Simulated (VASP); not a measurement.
Crystal: SiO.

```
Si O
1.0
     2.50527    0.00000    0.00000
    -1.25263    2.16963    0.00000
     0.00000    0.00000    2.67612
Si O
1 1
Cartesian
  1.2526 0.7232 0.0000
  0.0000 0.0000 1.3381
```

| Property | Result |
| --- | --- |
| Program | VASP 6.6.1 |
| Task | relaxation of cell and atoms |
| Functional | PBEsol |
| Potentials or basis | VASP PAW PBE potentials, release 64 (Si, O) |
| Cutoff | 600 eV |
| k mesh | 9 × 9 × 8 |
| Occupations | gaussian, width 0.1 eV |
| Spin | no spin polarisation |

At the start: pressure 85.2 GPa; volume 7.27 Å³/atom.

Where does the relaxation end?

Over 9 steps the energy falls by 612.5 meV/atom and the volume is 9.53 Å³/atom (+31.1 %); space group P-6m2 (No. 187, to 0.1 Å) before and after.

Step by step:
```
step  energy change (eV)  largest force (eV/Å)  pressure (GPa)  volume (Å³)
   1              0.0000                0.0000           85.18        14.55
   2             -0.3289                0.0000          -29.53        24.00
   3             -1.2130                0.0000           -0.95        18.93
   4             -1.2165                0.0000            1.42        18.71
   5             -1.2166                0.0000            2.40        18.62
   6             -1.2247                0.0000            1.02        18.94
   7             -1.2248                0.0000            0.89        18.98
   8             -1.2249                0.0000           -0.61        19.13
   9             -1.2251                0.0000            0.00        19.07
```

Final structure:
```yaml
crystal:
  lattice:
    - [2.66987, 0.00000, 0.00000]
    - [-1.33493, 2.31217, 0.00000]
    - [0.00000, 0.00000, 3.08904]
  atoms:
    - { symbol: Si, position: [0.66667, 0.33333, 0.00000] }
    - { symbol: O, position: [0.00000, 0.00000, 0.50000] }
```

Caveat: the volume moved by over 15 % at a fixed basis, so the end points are rough; the PAW data sets were made with another functional, which shifts forces and pressure a little.

The PBEsol cell relaxation behind this (2 atoms in its input) took 32 s of wall time on one MPI rank of Intel Xeon 8259CL. The command was `mpirun -np 1 vasp_std > vasp.out`. The host was shared with other jobs, which can slow a run.
